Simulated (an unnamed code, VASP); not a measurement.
# One calculation of CdMoPd, two programs

Contents of POSCAR:

```
CdMoPd
1.0
    3.5604130000      6.1668120000      0.0000000000
   -3.5604130000      6.1668120000      0.0000000000
    0.0000000000      0.0000000000      3.6795000000
Mo Pd Cd
3 3 3
Direct
    0.5934700000      0.4065300000      0.0000000000
    0.4065300000      0.0000000000      0.0000000000
    0.0000000000      0.5934700000      0.0000000000
    0.0000000000      0.0000000000      0.0000000000
    0.6667000000      0.6666000000      0.5000000000
    0.3333000000      0.3334000000      0.5000000000
    0.2536500000      0.7463500000      0.5000000000
    0.7463500000      0.0000000000      0.5000000000
    0.0000000000      0.2536500000      0.5000000000
```

The input INCAR.step1:

```
SYSTEM = CdMoPd
PREC = Accurate
ENCUT = 520
ISMEAR = 0
SIGMA = 0.0276
LREAL = .FALSE.
LASPH = .TRUE.
NELM = 60
NBANDS = 64
GGA = PE
ALGO = Normal
EDIFF = 1E-4
LWAVE = .TRUE.
LCHARG = .FALSE.
KPAR = 4
```

INCAR.step2

```
SYSTEM = CdMoPd
PREC = Accurate
ENCUT = 520
EDIFF = 1E-6
ISMEAR = 0
SIGMA = 0.0276
LREAL = .FALSE.
LASPH = .TRUE.
NELM = 60
ALGO = Normal
ISIF = 2
LWAVE = .FALSE.
LCHARG = .FALSE.
METAGGA = R2SCAN
LMIXTAU = .TRUE.
NBANDS = 64
ISTART = 1
KPAR = 4
```

File KPOINTS:

```
Automatic mesh
0
G
  6 6 9
  0 0 0
```

Input for the unnamed code:

```yaml
crystal:
  lattice:
    - [3.560413, 6.166812, 0.0]
    - [-3.560413, 6.166812, 0.0]
    - [0.0, 0.0, 3.6795]
  atoms:
    - { symbol: Mo, position: [0.59347, 0.40653, 0.0] }
    - { symbol: Mo, position: [0.40653, 0.0, 0.0] }
    - { symbol: Mo, position: [0.0, 0.59347, 0.0] }
    - { symbol: Pd, position: [0.0, 0.0, 0.0] }
    - { symbol: Pd, position: [0.6667, 0.6666, 0.5] }
    - { symbol: Pd, position: [0.3333, 0.3334, 0.5] }
    - { symbol: Cd, position: [0.25365, 0.74635, 0.5] }
    - { symbol: Cd, position: [0.74635, 0.0, 0.5] }
    - { symbol: Cd, position: [0.0, 0.25365, 0.5] }
  symmetry: { tolerance: 0.0003 }
kpoints:
  mp_grid: { grid: [6, 6, 9], shift: [0, 0, 0] }
  band_path:
    path:
      - [0.0, 0.0, 0.0]
      - [0.49999994, 0.50000002, 0.0]
      - [0.33333329, 0.66666675, 0.0]
      - [0.0, 0.0, 0.0]
      - [0.0, 0.0, 0.5]
      - [0.49999994, 0.50000002, 0.5]
      - [0.33333329, 0.66666675, 0.5]
      - [0.0, 0.0, 0.5]
      - [0.49999994, 0.50000002, 0.5]
      - [0.49999994, 0.50000002, 0.0]
      - [0.33333329, 0.66666675, 0.5]
    npoints: 7
magnetization:
  spin_polarized: false
scf:
  occupations: { method: gaussian, width: 0.0276 }
  lower_state_search: "off"
  max_iter: 200
hamiltonian:
  pseudopotentials: { kind: paw }
  xc: r2scan
basis:
  ecutwfc: 500
  fft_grid_basis: typed
output:
  forces: true
  stress: true
  eigenvalues: true
  bader: true
  populations: true
  elf: true
  write_potential: true
  volumetric_format: npy
  dos:
    e_range: [-12, 8]
    de: 0.05
    projected: { site_lists: { Cd: [Cd], Mo: [Mo], Pd: [Pd] } }
  write_density: true
checkpoint:
  read: saved_state
```

Alike in both runs: task single point; functional r2SCAN; k mesh 6 × 6 × 9; occupations gaussian, width 0.0276 eV; no spin polarisation.

|  | VASP | unnamed code |
| --- | --- | --- |
| version | VASP 6.6.1 | unnamed code |
| potentials or method | VASP PAW PBE potentials, release 64 (Mo_sv, Pd, Cd) | PAW plane waves |
| plane-wave cutoff (eV) | 520 | 500 |
| valence electrons in the cell | 108 | 156 |

VASP gave:

| Quantity | Value |
| --- | --- |
| pressure (GPa) | -5.5 |
| traceless stress, the component that is largest in VASP (GPa) | -0.23 |
| rms of the force components (eV/Å) | 0.474 |

Question: Estimate the unnamed code's values.

Answer: Pressure (GPa): -6.5; traceless stress, the component that is largest in VASP (GPa): -0.26; rms of the force components (eV/Å): 0.454.

VASP's potentials were made for PBE, not for r2SCAN. Atom by atom the forces differ by 0.020 eV/Å (rms over components). With one functional, cell and mesh, what is left measures potentials, basis and numerics. VASP's potentials hold 108 valence electrons a cell and the unnamed code's 156, so a difference there can come from the potentials and not from the codes. The unnamed code's warnings: structure snapped to symmetry.

How long it took:

- unnamed code: 243 s of wall time on 1 thread of an Arm Neoverse V2, started by `dft run input.yaml --threads 1 --pin off --max-ram 2560MiB --backend cpu --events-out ev --progress --plain --runs-dir out`.

Each run was timed once on a host shared with other jobs, which can slow it. A time includes anything else that the run computed. The unnamed code was a development build.
